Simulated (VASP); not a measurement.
# InAs (F-43m) in VASP: a series of runs

InAs is run at these levels: LDA; tasks: single point, relaxation of cell and atoms.

Everything below comes from runs of VASP 6.6.1. Logs are shortened: lines on timing, memory, paths and dates and some standing lists are left out, and cuts for length are marked.

## Step 1: The cell of the first run

Symmetry: F-43m, No. 216, cubic system. Conventional cell: a = 6.026 Å, b = 6.026 Å, c = 6.026 Å, α = 90.00°, β = 90.00°, γ = 90.00°. In (site symmetry -43m) has 4 As at 2.61 Å within 3.4 Å. As (site symmetry -43m) has 4 In at 2.61 Å within 3.4 Å.

## Step 2: Single point, LDA

INCAR reads:

```
PREC = Accurate ; ENCUT = 500
EDIFF = 1E-6 ; ISMEAR = 0
SIGMA = 0.1 ; LREAL = F
LASPH = T ; NELM = 120
ALGO = Normal ; ISIF = 2
LWAVE = F ; LCHARG = F
NBANDS = 16 ; GGA_COMPAT = F
```

KPOINTS reads:

```
Automatic mesh
0
Gamma
  12 12 12
```

POSCAR reads:

```
InAs
1.0
    0.0000000000      3.0129534736      3.0129534736
    3.0129534736      0.0000000000      3.0129534736
    3.0129534736      3.0129534736      0.0000000000
In As
1 1
Direct
    0.0000000000      0.0000000000      0.0000000000
    0.2500000000      0.2500000000      0.2500000000
```

Potentials or basis: VASP PAW LDA potentials, release 64 (In_d, As).

Started as:

```sh
> cat potpaw_LDA.64/In_d/POTCAR potpaw_LDA.64/As/POTCAR > POTCAR
> mpirun -np 1 vasp_std > vasp.out
```

OUTCAR:

```text
PREC = Accurate
   ENCUT = 500
   EDIFF = 1E-6
   ISMEAR = 0
   LREAL = F
   LASPH = T
   NELM = 120
   ISIF = 2

 ion  position               nearest neighbor table
   1  0.000  0.000  0.000-   2 2.61   2 2.61   2 2.61   2 2.61
   2  0.250  0.250  0.250-   1 2.61   1 2.61   1 2.61   1 2.61

  LATTYP: Found a face centered cubic cell.
 ALAT       =     6.0259069472

  Lattice vectors:

 A1 = (   0.0000000000,   3.0129534736,   3.0129534736)
 A2 = (   3.0129534736,   0.0000000000,   3.0129534736)
 A3 = (   3.0129534736,   3.0129534736,   0.0000000000)

Analysis of symmetry for initial positions (statically):
=====================================================================
 Subroutine PRICEL returns:
 Original cell was already a primitive cell.

 Routine SETGRP: Setting up the symmetry group for a
 face centered cubic supercell.

 Subroutine GETGRP returns: Found 24 space group operations
 (whereof 24 operations were pure point group operations)
 out of a pool of 48 trial point group operations.

The static configuration has the point symmetry T_d .

Analysis of symmetry for dynamics (positions and initial velocities):
=====================================================================
 Subroutine PRICEL returns:
 Original cell was already a primitive cell.

 Routine SETGRP: Setting up the symmetry group for a
 face centered cubic supercell.

 Subroutine GETGRP returns: Found 24 space group operations
 (whereof 24 operations were pure point group operations)
 out of a pool of 48 trial point group operations.

The dynamic configuration has the point symmetry T_d .

 Subroutine INISYM returns: Found 24 space group operations
 (whereof 24 operations are pure point group operations),
 and found     1 'primitive' translations

----------------------------------------------------------------------------------------

                                     Primitive cell

  volume of cell :      54.7025

  direct lattice vectors                    reciprocal lattice vectors
     0.000000000  3.012953474  3.012953474    -0.165950123  0.165950123  0.165950123
     3.012953474  0.000000000  3.012953474     0.165950123 -0.165950123  0.165950123
     3.012953474  3.012953474  0.000000000     0.165950123  0.165950123 -0.165950123

  length of vectors
     4.260959665  4.260959665  4.260959665     0.287434045  0.287434045  0.287434045

  position of ions in fractional coordinates (direct lattice)
     0.000000000  0.000000000  0.000000000
     0.250000000  0.250000000  0.250000000

  ion indices of the primitive-cell ions
   primitive index   ion index
                 1           1
                 2           2

----------------------------------------------------------------------------------------

 KPOINTS: Automatic mesh

Automatic generation of k-mesh.
 Grid dimensions read from file:
 generate k-points for:   12   12   12

 Generating k-lattice:

  Cartesian coordinates                     Fractional coordinates (reciprocal lattice)
    -0.013829177  0.013829177  0.013829177     0.083333333  0.000000000  0.000000000
     0.013829177 -0.013829177  0.013829177     0.000000000  0.083333333  0.000000000
     0.013829177  0.013829177 -0.013829177     0.000000000  0.000000000  0.083333333

  Length of vectors
     0.023952837  0.023952837  0.023952837

  Shift w.r.t. Gamma in fractional coordinates (k-lattice)
     0.000000000  0.000000000  0.000000000

 Subroutine IBZKPT returns following result:
 ===========================================

 Found     72 irreducible k-points:

 Following reciprocal coordinates:
            Coordinates               Weight
  0.000000  0.000000  0.000000      1.000000
  0.083333  0.000000  0.000000      8.000000
  0.166667  0.000000  0.000000      8.000000
  0.250000  0.000000  0.000000      8.000000
  0.333333  0.000000  0.000000      8.000000
  0.416667  0.000000  0.000000      8.000000
[... 16 lines left out ...]
  0.500000  0.166667  0.000000     24.000000
 -0.416667  0.166667  0.000000     24.000000
 [... further k-points ...]
   k-points           NKPTS =     72   k-points in BZ     NKDIM =     72   number of bands    NBANDS=     16
   number of dos      NEDOS =    301   number of ions     NIONS =      2
   total plane-waves  NPLWV =  32768
   dimension x,y,z NGX =    32 NGY =   32 NGZ =   32
   dimension x,y,z NGXF=    64 NGYF=   64 NGZF=   64
   ions per type =               1   1
   NGX,Y,Z   is equivalent  to a cutoff of  12.49, 12.49, 12.49 a.u.
   NGXF,Y,Z  is equivalent  to a cutoff of  24.97, 24.97, 24.97 a.u.
 SYSTEM =  unknown system
   PREC   = accura    normal or accurate (medium, high low for compatibility)
   ISTART =      0    job   : 0-new  1-cont  2-samecut
   ICHARG =      2    charge: 1-file 2-atom 10-const
   ISPIN  =      1    spin polarized calculation?
   LNONCOLLINEAR =      F non collinear calculations
   LSORBIT =      F    spin-orbit coupling
   LASPH  =      T    aspherical Exc in radial PAW
   ENCUT  =  500.0 eV  36.75 Ry    6.06 a.u.   7.77  7.77  7.77*2*pi/ulx,y,z
   NELM   =    120;   NELMIN=  2; NELMDL= -5     # of ELM steps
   EDIFF  = 0.1E-05   stopping-criterion for ELM
   LREAL  =      F    real-space projection
   EDIFFG = 0.1E-04   stopping-criterion for IOM
   NSW    =      0    number of steps for IOM
   IBRION =     -1    ionic relax: 0-MD 1-quasi-New 2-CG
   NFREE  =      0    steps in history (QN), initial steepest desc. (CG)
   ISIF   =      2    stress and relaxation
   ISYM   =      2    0-nonsym 1-usesym 2-fastsym
   POTIM  = 0.5000    time-step for ionic-motion
   TEBEG  =    0.0;   TEEND  =   0.0 temperature during run
   PSTRESS=    0.0 pullay stress
   NELECT =      18.0000    total number of electrons
   NUPDOWN=      -1.0000    fix difference up-down
   EMIN   =  10.00;   EMAX   =-10.00  energy-range for DOS
   EFERMI =   0.00;   METHOD = LEGACY
   ISMEAR =     0;   SIGMA  =   0.10  broadening in eV -4-tet -1-fermi 0-gaus
   EFERMI_NEDOS =   21; number of points for ismear=-14 and -15
   IALGO  =     38    algorithm
   IMIX   =      4    mixing-type and parameters
     AMIX     =   0.40;   BMIX     =  1.00
     AMIX_MAG =   1.60;   BMIX_MAG =  1.00
  volume/ion in A,a.u.               =      27.35       184.58
  Fermi-wavevector in a.u.,A,eV,Ry     =   1.130221  2.135807 17.380065  1.277399
  Thomas-Fermi vector in A             =   2.266916
   LORBIT       =      0    0 simple, 1 ext, 2 COOP (PROOUT), +10 PAW based schemes
   GGA     = CA    functional components
   LHFCALC =     F    Hartree Fock is set to
   AEXX    =    0.0000 exact exchange contribution
   IVDW    =     0    specifies the selected vdW correction
   LEPSILON=     F    determine dielectric tensor
   LRPA    =     F    only Hartree local field effects (RPA)
 non-spin polarized calculation
 Gauss-broadening in eV      SIGMA  =   0.10
  energy-cutoff  :      500.00
  volume of cell :       54.70
 maximum number of plane-waves:      1411
   NGX = 15   NGY = 15   NGZ = 15

 number of electron      17.9999992 magnetization

 Free energy of the ion-electron system (eV)
  ---------------------------------------------------
  ext. energy  EPLUGINS =         0.00000000
  ---------------------------------------------------
  free energy    TOTEN  =        -9.02983924 eV

  energy without entropy =       -9.02969014  energy(sigma->0) =       -9.02976469

 E-fermi :   4.5028     XC(G=0):  -9.4573

 val. band max:        4.4452420186   @ k =   0.0000   0.0000   0.0000
 cond. band min:       5.1885815796   @ k =   0.0833   0.0000   0.0000
 fundamental gap:      0.7433395609
 Fermi energy:         4.5027969315

 k-point     1 :       0.0000    0.0000    0.0000
  band No.  band energies     occupation
      1      -9.9334      2.00000
      2      -9.9334      2.00000
      3      -9.9334      2.00000
      4      -9.8003      2.00000
      5      -9.8003      2.00000
      6      -7.5375      2.00000
[... 8 lines left out ...]
     15      14.1908      0.00000
     16      14.1908      0.00000

 k-point     2 :       0.0833    0.0000    0.0000
  band No.  band energies     occupation
      1      -9.9436      2.00000
      2      -9.9305      2.00000
      3      -9.9305      2.00000
      4      -9.8004      2.00000
      5      -9.8004      2.00000
      6      -7.4629      2.00000
[... 8 lines left out ...]
     15      13.5499      0.00000
     16      13.5499      0.00000

 k-point     3 :       0.1667    0.0000    0.0000
  band No.  band energies     occupation
      1      -9.9704      2.00000
      2      -9.9230      2.00000
      3      -9.9230      2.00000
      4      -9.8003      2.00000
      5      -9.8003      2.00000
      6      -7.2474      2.00000
[... 8 lines left out ...]
     15      13.0295      0.00000
     16      13.0295      0.00000

 k-point     4 :       0.2500    0.0000    0.0000
  band No.  band energies     occupation
      1     -10.0048      2.00000
      2      -9.9139      2.00000
      3      -9.9139      2.00000
      4      -9.7991      2.00000
      5      -9.7991      2.00000
      6      -6.9173      2.00000
[... 8 lines left out ...]
     15      12.9904      0.00000
     16      12.9904      0.00000

 k-point     5 :       0.3333    0.0000    0.0000
  band No.  band energies     occupation
      1     -10.0369      2.00000
      2      -9.9062      2.00000
      3      -9.9062      2.00000
      4      -9.7964      2.00000
      5      -9.7964      2.00000
      6      -6.5253      2.00000
[... 8 lines left out ...]
     15      13.5079      0.00000
     16      13.5079      0.00000

 k-point     6 :       0.4167    0.0000    0.0000
  band No.  band energies     occupation
      1     -10.0594      2.00000
      2      -9.9016      2.00000
      3      -9.9016      2.00000
      4      -9.7933      2.00000
      5      -9.7933      2.00000
      6      -6.1734      2.00000
[... 8 lines left out ...]
     15      14.4348      0.00000
     16      14.4348      0.00000

 k-point     7 :       0.5000    0.0000    0.0000
  band No.  band energies     occupation
      1     -10.0673      2.00000
      2      -9.9001      2.00000
      3      -9.9001      2.00000
      4      -9.7919      2.00000
      5      -9.7919      2.00000
      6      -6.0229      2.00000
[... 8 lines left out ...]
     15      15.1826      0.00000
     16      15.1826      0.00000

 k-point     8 :       0.0833    0.0833    0.0000
  band No.  band energies     occupation
      1      -9.9500      2.00000
      2      -9.9278      2.00000
      3      -9.9278      2.00000
      4      -9.8024      2.00000
      5      -9.7987      2.00000
      6      -7.4381      2.00000
[... 8 lines left out ...]
     15      12.8326      0.00000
     16      14.2654      0.00000

 k-point     9 :       0.1667    0.0833    0.0000
  band No.  band energies     occupation
      1      -9.9720      2.00000
      2      -9.9217      2.00000
      3      -9.9204      2.00000
      4      -9.8045      2.00000
      5      -9.7972      2.00000
      6      -7.2699      2.00000
[... 8 lines left out ...]
     15      13.1571      0.00000
     16      13.8563      0.00000
[... 172 lines left out ...]
 k-point    19 :       0.1667    0.1667    0.0000
  band No.  band energies     occupation
      1      -9.9919      2.00000
      2      -9.9126      2.00000
      3      -9.9126      2.00000
      4      -9.8090      2.00000
      5      -9.7943      2.00000
      6      -7.1523      2.00000
[... 8 lines left out ...]
     15      13.7533      0.00000
     16      14.4870      0.00000

 k-point    20 :       0.2500    0.1667    0.0000
  band No.  band energies     occupation
      1     -10.0182      2.00000
      2      -9.9039      2.00000
      3      -9.9025      2.00000
      4      -9.8126      2.00000
      5      -9.7917      2.00000
      6      -6.9074      2.00000
[... 8 lines left out ...]
     15      14.4014      0.00000
     16      14.4411      0.00000

 k-point    21 :       0.3333    0.1667    0.0000
  band No.  band energies     occupation
      1     -10.0443      2.00000
      2      -9.8977      2.00000
      3      -9.8934      2.00000
      4      -9.8133      2.00000
      5      -9.7894      2.00000
      6      -6.5673      2.00000
[... 8 lines left out ...]
     15      14.4117      0.00000
     16      14.5984      0.00000

 k-point    22 :       0.4167    0.1667    0.0000
  band No.  band energies     occupation
      1     -10.0650      2.00000
      2      -9.8942      2.00000
      3      -9.8876      2.00000
      4      -9.8105      2.00000
      5      -9.7882      2.00000
      6      -6.1966      2.00000
[... 8 lines left out ...]
     15      14.4828      0.00000
     16      15.2365      0.00000

 k-point    23 :       0.5000    0.1667    0.0000
  band No.  band energies     occupation
      1     -10.0765      2.00000
      2      -9.8931      2.00000
      3      -9.8857      2.00000
      4      -9.8052      2.00000
      5      -9.7896      2.00000
      6      -5.9146      2.00000
[... 8 lines left out ...]
     15      14.7782      0.00000
     16      15.3035      0.00000

 k-point    24 :      -0.4167    0.1667    0.0000
  band No.  band energies     occupation
      1     -10.0763      2.00000
      2      -9.8936      2.00000
      3      -9.8872      2.00000
      4      -9.7999      2.00000
      5      -9.7940      2.00000
      6      -5.8700      2.00000
[... 8 lines left out ...]
     15      14.1245      0.00000
     16      14.4990      0.00000

 [... further k-points ...]
[... 5 lines left out ...]
  --------------------------------------------------------------------------------------
  -------------------------------------------------------------------------------------
  Total        0.0505358      0.0505358      0.0505358      0.0000000     -0.0000000      0.0000000
  in kB        1.4801386      1.4801386      1.4801386      0.0000000     -0.0000000      0.0000000
  external PRESSURE =       1.4801386 kB  Pullay stress =       0.0000000 kB

 VOLUME and BASIS-vectors are now :
 -----------------------------------------------------------------------------
  energy-cutoff  :      500.00
  volume of cell :       54.70
      direct lattice vectors                 reciprocal lattice vectors
     0.000000000  3.012953474  3.012953474    -0.165950123  0.165950123  0.165950123
     3.012953474  0.000000000  3.012953474     0.165950123 -0.165950123  0.165950123
     3.012953474  3.012953474  0.000000000     0.165950123  0.165950123 -0.165950123

 POSITION                                       TOTAL-FORCE (eV/Angst)
 -----------------------------------------------------------------------------------
      0.00000      0.00000      0.00000        -0.000000      0.000000      0.000000
      1.50648      1.50648      1.50648         0.000000     -0.000000     -0.000000
 -----------------------------------------------------------------------------------
    total drift:                               -0.000000     -0.000000     -0.000000

  FREE ENERGIE OF THE ION-ELECTRON SYSTEM (eV)
  ---------------------------------------------------
  free  energy   TOTEN  =        -9.0298392447 eV

  energy  without entropy=       -9.0296901358  energy(sigma->0) =       -9.02976469
```

It took 45 s on 1 thread of Intel Xeon (Emerald Rapids), shared host; peak memory 0.19 GiB.

What came out:

```yaml
Free_energy: -9.0298 eV
Pressure: 0.1 GPa
Band_gap_on_the_k_mesh: zero (filled and empty bands touch)
```

Levels at points of the mesh, in eV from the Fermi level:
```tsv
k point	band 6	band 7	band 8	band 9	band 10	band 11	band 12	band 13
(0.00, 0.00, 0.00)	-12.04	-0.40	-0.06	-0.06	-0.06	3.77	3.77	3.77
(0.50, 0.00, 0.00)	-10.53	-5.95	-1.07	-1.07	0.77	4.56	4.56	6.64
(0.50, 0.50, 0.00)	-9.97	-6.02	-2.44	-2.44	1.35	1.90	9.01	9.15
```

Caveat: semilocal functionals underestimate gaps, and a narrow one can read as zero; spin-orbit coupling is left out, which moves the levels of the heavy elements.

(Continued in part 2 of 2.)

The gap in the log of VASP goes by the Fermi energy; the results here count the filled bands.